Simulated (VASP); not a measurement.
AcSb, 2 atoms in the cell. Symmetry: Pm-3m, No. 221, cubic system. Conventional cell: a = 4.097 Å, b = 4.097 Å, c = 4.097 Å, α = 90.00°, β = 90.00°, γ = 90.00°. Within 4.7 Å of Ac (site symmetry m-3m) lie 8 Sb at 3.55 Å and 6 Ac at 4.10 Å. Sb (site symmetry m-3m) has 8 Ac at 3.55 Å and 6 Sb at 4.10 Å within 4.7 Å. 

| Property | Result |
| --- | --- |
| Program | VASP 6.6.1 |
| Task | single point |
| Functional | PBE |
| Potentials or basis | VASP PAW PBE potentials, release 64 (Ac, Sb) |
| Cutoff | 500 eV |
| k mesh | 4 × 4 × 4 |
| Occupations | gaussian, width 0.05 eV |
| Spin | no spin polarisation |
| Dipole correction | no |
| Further INCAR settings | ALGO = Normal; EDIFF = 1e-06; NBANDS = 15 |

Potentials or basis: VASP PAW PBE potentials, release 64 (Ac, Sb).

Launch:

```sh
$ cat potpaw_PBE.64/Ac/POTCAR potpaw_PBE.64/Sb/POTCAR > POTCAR
$ mpirun -np 1 vasp_std > vasp.out
```

Hardware: 1 thread of Intel(R) Xeon(R) Platinum 8375C CPU @ 2.90GHz (Ice Lake), on a shared host.

**Question.** Estimate the wall time of this run.

**Answer.** Run time: 14 s on 1 thread of Intel(R) Xeon(R) Platinum 8375C CPU @ 2.90GHz (Ice Lake), on a shared host, peak memory 0.17 GiB. Counts: scf iterations 13, k points 10.
